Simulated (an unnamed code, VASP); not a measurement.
## One calculation of Ga4AsP3, two programs

```
Ga P As
1.0
     3.95346    0.00015   -0.00003
     0.00015    3.95346   -0.00035
    -0.00061    0.00014   11.03576
Ga P As
4 3 1
Direct
  0.49999 0.99989 0.63202
  0.00005 0.50014 0.87744
  0.50001 0.99992 0.12257
  0.99997 0.50004 0.36797
  0.00001 0.00011 0.00000
  0.49998 0.49995 0.24531
  0.50002 0.49993 0.75469
  0.99998 0.00005 0.50000
```

Change from the starting cell: cell x1, atoms moved at random (sigma 0.1 Å) and cell strained at random (1.5 %), then relaxed without symmetry.

Alike in both runs: functional PBE; k mesh 4 × 4 × 2; occupations gaussian, width 0.1 eV; no spin polarisation.

The unnamed code relaxed the structure, and its values are those at the end. VASP's run is a single point on that final structure, the one shown.

|  | VASP | unnamed code |
| --- | --- | --- |
| version | VASP 6.6.1 | unnamed code |
| potentials or method | VASP PAW PBE potentials, release 64 (Ga_d, P, As) | scalar-relativistic, plane waves, PAW |
| plane-wave cutoff (eV) | 520 | 420 |
| valence electrons in the cell | 72 | 82 |

The unnamed code gave:

| Property | Result |
| --- | --- |
| gap on the k mesh at the Fermi level (eV) | 1.15 |
| least direct gap on the mesh (eV) | 1.15 |
| pressure (GPa) | 0.0 |
| rms of the force components (eV/Å) | 0.001 |

Question: Which values does VASP return?

Answer: gap on the k mesh at the Fermi level (eV): 1.15; least direct gap on the mesh (eV): 1.15; pressure (GPa): 0.1; rms of the force components (eV/Å): 0.005.

VASP's potentials hold 72 valence electrons a cell and the unnamed code's 82, so a difference there can come from the potentials and not from the codes.

How long it took:

|  | unnamed code | VASP |
| --- | --- | --- |
| wall time | 51 s | not given |
| run on | 1 thread | 1 core |
| processor | Intel Xeon 6975P-C (Granite Rapids) | Intel Xeon 6975P-C (Granite Rapids) |
| launch command | `dft run input.yaml --threads 1 --pin off --max-ram 2560MiB --backend cpu --events-out ev --progress --plain --runs-dir out` | `mpirun -np 1 vasp_std > vasp.out` |

Each run was timed once on a shared host, so it is rough. The unnamed code's time covers its whole relaxation, of 6 steps. The unnamed code was a development build.
